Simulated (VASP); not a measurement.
# HfGe (P1) in VASP: single point with PBE

Aim: the single point of HfGe with PBE.

Everything below comes from runs of VASP 6.6.1. Logs are shortened: lines on timing, memory, paths and dates and some standing lists are left out, and cuts for length are marked.

### 1 The cell of the first run

The typed cell holds 2 atoms: a = 3.707 Å, b = 3.655 Å, c = 3.690 Å, α = 63.58°, β = 65.02°, γ = 63.18°.

### 2 Single point, PBE

INCAR reads:

```
PREC = Accurate
ENCUT = 500
EDIFF = 1E-6
ISMEAR = -1
SIGMA = 0.1
LREAL = False
LASPH = True
NELM = 120
ALGO = Normal
ISIF = 2
LWAVE = False
LCHARG = False
GGA = PE
NBANDS = 19
GGA_COMPAT = False
```

KPOINTS reads:

```
Automatic mesh
0
Gamma
  6 6 6
  0.5 0 0.5
```

POSCAR reads:

```
HfGe
1.0
   -0.1744150000      2.5880010000      2.6488820000
    2.5722980000     -0.1188980000      2.5933650000
    2.6262010000      2.5863860000     -0.1728000000
Ge Hf
1 1
Direct
    0.4646920000      0.5459710000      0.4153240000
    0.0021010000      0.9836940000      0.9780830000
```

Potentials or basis: VASP PAW PBE potentials, release 64 (Ge_d, Hf_pv).

Command:

```console
> cat potpaw_PBE.64/Ge_d/POTCAR potpaw_PBE.64/Hf_pv/POTCAR > POTCAR
> mpirun -np 1 vasp_std > vasp.out
```

OUTCAR:

```text
PREC = Accurate
   ENCUT = 500
   EDIFF = 1E-6
   ISMEAR = -1
   LREAL = False
   LASPH = True
   NELM = 120
   ISIF = 2
   GGA = PE

 ion  position               nearest neighbor table
   1  0.465  0.546  0.415-   2 2.38   2 2.65   2 2.70   2 2.71   2 2.80   2 2.92
   2  0.002  0.984  0.978-   1 2.38   1 2.65   1 2.70   1 2.71   1 2.80   1 2.92

  LATTYP: Found a triclinic cell.
 ALAT       =     6.8108135496
 B/A-ratio  =     0.5837178256
 C/A-ratio  =     0.7775804535
 COS(alpha) =     0.0007181892
 COS(beta)  =     0.4066566430
 COS(gamma) =     0.8737611914

  Lattice vectors:

 A1 = (  -5.5473290000,   2.7085140000,   2.8771990000)
 A2 = (  -2.8006160000,   0.0016150000,   2.8216820000)
 A3 = (  -0.1205120000,   5.2932850000,  -0.1172830000)

Analysis of symmetry for initial positions (statically):
=====================================================================
 Subroutine PRICEL returns:
 Original cell was already a primitive cell.

 Routine SETGRP: Setting up the symmetry group for a
 triclinic supercell.

 Subroutine GETGRP returns: Found  1 space group operations
 (whereof  1 operations were pure point group operations)
 out of a pool of  2 trial point group operations.

The static configuration has the point symmetry C_1 .

Analysis of symmetry for dynamics (positions and initial velocities):
=====================================================================
 Subroutine PRICEL returns:
 Original cell was already a primitive cell.

 Routine SETGRP: Setting up the symmetry group for a
 triclinic supercell.

 Subroutine GETGRP returns: Found  1 space group operations
 (whereof  1 operations were pure point group operations)
 out of a pool of  2 trial point group operations.

The dynamic configuration has the point symmetry C_1 .

 Subroutine INISYM returns: Found  1 space group operations
 (whereof  1 operations are pure point group operations),
 and found     1 'primitive' translations

----------------------------------------------------------------------------------------

                                     Primitive cell

  volume of cell :      38.3927

  direct lattice vectors                    reciprocal lattice vectors
    -0.174415000  2.588001000  2.648882000    -0.174170863  0.188972969  0.181419842
     2.572298000 -0.118898000  2.593365000     0.190094198 -0.180407986  0.188778258
     2.626201000  2.586386000 -0.172800000     0.183018384  0.189255439 -0.172854855

  length of vectors
     3.707390675  3.654640305  3.690011392     0.314578181  0.322986186  0.314947854

  position of ions in fractional coordinates (direct lattice)
     0.464692000  0.545971000  0.415324000
     0.002101000  0.983694000  0.978083000

  ion indices of the primitive-cell ions
   primitive index   ion index
                 1           1
                 2           2

----------------------------------------------------------------------------------------

 KPOINTS: Automatic mesh

Automatic generation of k-mesh.
 Grid dimensions read from file:
 generate k-points for:    6    6    6

 Generating k-lattice:

  Cartesian coordinates                     Fractional coordinates (reciprocal lattice)
    -0.029028477  0.031495495  0.030236640     0.166666667 -0.000000000  0.000000000
     0.031682366 -0.030067998  0.031463043     0.000000000  0.166666667 -0.000000000
     0.030503064  0.031542573 -0.028809142     0.000000000  0.000000000  0.166666667

  Length of vectors
     0.052429697  0.053831031  0.052491309

  Shift w.r.t. Gamma in fractional coordinates (k-lattice)
     0.500000000  0.000000000  0.500000000

 Subroutine IBZKPT returns following result:
 ===========================================

 Found    108 irreducible k-points:

 Following reciprocal coordinates:
            Coordinates               Weight
  0.083333  0.000000  0.083333      2.000000
  0.250000 -0.000000  0.083333      2.000000
  0.416667  0.000000  0.083333      2.000000
 -0.416667 -0.000000  0.083333      2.000000
 -0.250000  0.000000  0.083333      2.000000
 -0.083333  0.000000  0.083333      2.000000
[... 16 lines left out ...]
 -0.250000  0.500000  0.083333      2.000000
 -0.083333  0.500000  0.083333      2.000000
 [... further k-points ...]
   k-points           NKPTS =    108   k-points in BZ     NKDIM =    108   number of bands    NBANDS=     19
   number of dos      NEDOS =    301   number of ions     NIONS =      2
   total plane-waves  NPLWV =  21952
   dimension x,y,z NGX =    28 NGY =   28 NGZ =   28
   dimension x,y,z NGXF=    56 NGYF=   56 NGZF=   56
   ions per type =               1   1
   NGX,Y,Z   is equivalent  to a cutoff of  12.56, 12.74, 12.61 a.u.
   NGXF,Y,Z  is equivalent  to a cutoff of  25.11, 25.47, 25.23 a.u.
 SYSTEM =  unknown system
   PREC   = accura    normal or accurate (medium, high low for compatibility)
   ISTART =      0    job   : 0-new  1-cont  2-samecut
   ICHARG =      2    charge: 1-file 2-atom 10-const
   ISPIN  =      1    spin polarized calculation?
   LNONCOLLINEAR =      F non collinear calculations
   LSORBIT =      F    spin-orbit coupling
   LASPH  =      T    aspherical Exc in radial PAW
   ENCUT  =  500.0 eV  36.75 Ry    6.06 a.u.   6.76  6.66  6.73*2*pi/ulx,y,z
   NELM   =    120;   NELMIN=  2; NELMDL= -5     # of ELM steps
   EDIFF  = 0.1E-05   stopping-criterion for ELM
   LREAL  =      F    real-space projection
[... 7 lines left out ...]
   TEBEG  =    0.0;   TEEND  =   0.0 temperature during run
   PSTRESS=    0.0 pullay stress
   NELECT =      24.0000    total number of electrons
   NUPDOWN=      -1.0000    fix difference up-down
   EMIN   =  10.00;   EMAX   =-10.00  energy-range for DOS
   EFERMI =   0.00;   METHOD = LEGACY
   ISMEAR =    -1;   SIGMA  =   0.10  broadening in eV -4-tet -1-fermi 0-gaus
   EFERMI_NEDOS =   21; number of points for ismear=-14 and -15
   IALGO  =     38    algorithm
   IMIX   =      4    mixing-type and parameters
     AMIX     =   0.40;   BMIX     =  1.00
     AMIX_MAG =   1.60;   BMIX_MAG =  1.00
  volume/ion in A,a.u.               =      19.20       129.54
  Fermi-wavevector in a.u.,A,eV,Ry     =   1.399788  2.645215 26.659334  1.959406
  Thomas-Fermi vector in A             =   2.522813
   LORBIT       =      0    0 simple, 1 ext, 2 COOP (PROOUT), +10 PAW based schemes
   GGA     = PE    functional components
   LHFCALC =     F    Hartree Fock is set to
   AEXX    =    0.0000 exact exchange contribution
   IVDW    =     0    specifies the selected vdW correction
   LEPSILON=     F    determine dielectric tensor
   LRPA    =     F    only Hartree local field effects (RPA)
 non-spin polarized calculation
  energy-cutoff  :      500.00
  volume of cell :       38.39
 maximum number of plane-waves:       989
   NGX = 13   NGY = 13   NGZ = 13

 number of electron      24.0000004 magnetization

 Free energy of the ion-electron system (eV)
  ---------------------------------------------------
  ext. energy  EPLUGINS =         0.00000000
  ---------------------------------------------------
  free energy    TOTEN  =       -15.09050775 eV

  energy without entropy =      -15.07690265  energy(sigma->0) =      -15.08370520

 E-fermi :   6.0767     XC(G=0): -11.5203

 val. band max:        6.0533865602   @ k =  -0.0833   0.0000   0.0833
 cond. band min:       6.1436319934   @ k =   0.2500  -0.0000   0.2500
 fundamental gap:      0.0902454333
 Fermi energy:         6.0766975974

 k-point     1 :       0.0833    0.0000    0.0833
  band No.  band energies     occupation
      1     -24.8206      2.00000
      2     -24.7832      2.00000
      3     -24.7374      2.00000
      4     -17.7996      2.00000
      5     -17.7774      2.00000
      6     -17.7631      2.00000
[... 11 lines left out ...]
     18      13.7864      0.00000
     19      14.7235      0.00000

 k-point     2 :       0.2500   -0.0000    0.0833
  band No.  band energies     occupation
      1     -24.8725      2.00000
      2     -24.7976      2.00000
      3     -24.7492      2.00000
      4     -17.7873      2.00000
      5     -17.7705      2.00000
      6     -17.7584      2.00000
[... 11 lines left out ...]
     18      14.4814      0.00000
     19      16.5025      0.00000

 k-point     3 :       0.4167    0.0000    0.0833
  band No.  band energies     occupation
      1     -24.9336      2.00000
      2     -24.8111      2.00000
      3     -24.7619      2.00000
      4     -17.7772      2.00000
      5     -17.7582      2.00000
      6     -17.7543      2.00000
[... 11 lines left out ...]
     18      14.7691      0.00000
     19      15.9770      0.00000

 k-point     4 :      -0.4167   -0.0000    0.0833
  band No.  band energies     occupation
      1     -24.9366      2.00000
      2     -24.8170      2.00000
      3     -24.7632      2.00000
      4     -17.7818      2.00000
      5     -17.7581      2.00000
      6     -17.7499      2.00000
[... 11 lines left out ...]
     18      14.4279      0.00000
     19      16.5188      0.00000

 k-point     5 :      -0.2500    0.0000    0.0833
  band No.  band energies     occupation
      1     -24.8753      2.00000
      2     -24.8130      2.00000
      3     -24.7516      2.00000
      4     -17.7966      2.00000
      5     -17.7651      2.00000
      6     -17.7535      2.00000
[... 11 lines left out ...]
     18      13.8371      0.00000
     19      16.4039      0.00000
[... 334 lines left out ...]
      2     -24.8657      2.00000
      3     -24.8025      2.00000
      4     -17.8029      2.00000
      5     -17.7716      2.00000
      6     -17.7617      2.00000
[... 11 lines left out ...]
     18      12.8427      0.00000
     19      17.9462      0.00000

 k-point    22 :      -0.4167    0.5000    0.0833
  band No.  band energies     occupation
      1     -24.9009      2.00000
      2     -24.8678      2.00000
      3     -24.8071      2.00000
      4     -17.7975      2.00000
      5     -17.7744      2.00000
      6     -17.7658      2.00000
[... 11 lines left out ...]
     18      13.1466      0.00000
     19      18.1421      0.00000

 k-point    23 :      -0.2500    0.5000    0.0833
  band No.  band energies     occupation
      1     -24.9003      2.00000
      2     -24.8577      2.00000
      3     -24.8097      2.00000
      4     -17.7835      2.00000
      5     -17.7689      2.00000
      6     -17.7611      2.00000
[... 11 lines left out ...]
     18      14.2171      0.00000
     19      16.5588      0.00000

 k-point    24 :      -0.0833    0.5000    0.0833
  band No.  band energies     occupation
      1     -24.9273      2.00000
      2     -24.8182      2.00000
      3     -24.8054      2.00000
      4     -17.7735      2.00000
      5     -17.7622      2.00000
      6     -17.7536      2.00000
[... 11 lines left out ...]
     18      14.1745      0.00000
     19      16.3834      0.00000

 [... further k-points ...]

------------------------ aborting loop because EDIFF is reached ----------------------------------------

  FORCE on cell =-STRESS in cart. coord.  units (eV):
  Direction    XX          YY          ZZ          XY          YZ          ZX
  --------------------------------------------------------------------------------------
  -------------------------------------------------------------------------------------
  Total        0.9220350      5.7780964      0.6874016      0.0604751      0.5382603      0.5826152
  in kB       38.4776760    241.1272067     28.6861294      2.5237010     22.4622779     24.3132617
  external PRESSURE =     102.7636707 kB  Pullay stress =       0.0000000 kB

 VOLUME and BASIS-vectors are now :
 -----------------------------------------------------------------------------
  energy-cutoff  :      500.00
  volume of cell :       38.39
      direct lattice vectors                 reciprocal lattice vectors
    -0.174415000  2.588001000  2.648882000    -0.174170863  0.188972969  0.181419842
     2.572298000 -0.118898000  2.593365000     0.190094198 -0.180407986  0.188778258
     2.626201000  2.586386000 -0.172800000     0.183018384  0.189255439 -0.172854855

 POSITION                                       TOTAL-FORCE (eV/Angst)
 -----------------------------------------------------------------------------------
      2.41408      2.21190      2.57505        -0.132678      3.691525     -0.708173
      5.09863      2.41818      2.38763         0.132678     -3.691525      0.708173
 -----------------------------------------------------------------------------------
    total drift:                               -0.000449     -0.000187     -0.000078

  FREE ENERGIE OF THE ION-ELECTRON SYSTEM (eV)
  ---------------------------------------------------
  free  energy   TOTEN  =       -15.0905077464 eV

  energy  without entropy=      -15.0769026520  energy(sigma->0) =      -15.08370520
```

Wall time 75 s (1 thread of Intel Xeon (Emerald Rapids), shared host); peak memory 0.21 GiB.

Results:

* Free energy: -15.0905 eV
* Pressure: 10.3 GPa
* Largest force: 3.761 eV/Å
* Band gap on the k mesh: zero (bands 12 and 13 overlap by 0.32 eV)

Forces in eV/Å, atoms in the order of the input:
```
Ge  -0.133  3.692 -0.708
Hf   0.133 -3.692  0.708
```

Stress tensor (GPa, compression positive):
```
 3.85  0.25  2.43
 0.25 24.11  2.25
 2.43  2.25  2.87
```

Levels at points of the mesh, in eV from the Fermi level:
```csv
k point,band 8,band 9,band 10,band 11,band 12,band 13,band 14,band 15,band 16,band 17
"(0.08, 0.00, 0.08)",-23.81,-10.93,-0.75,-0.47,-0.06,0.50,1.42,2.99,3.68,4.11
```

Caveat: the stress differs along the axes, from 3 to 24 GPa; spin-orbit coupling is left out, which moves the levels of the heavy elements; forces of over 1 eV/Å act on the atoms, so gaps and moduli don't describe the material at rest.

The gap in the log of VASP goes by the Fermi energy; the results here count the filled bands.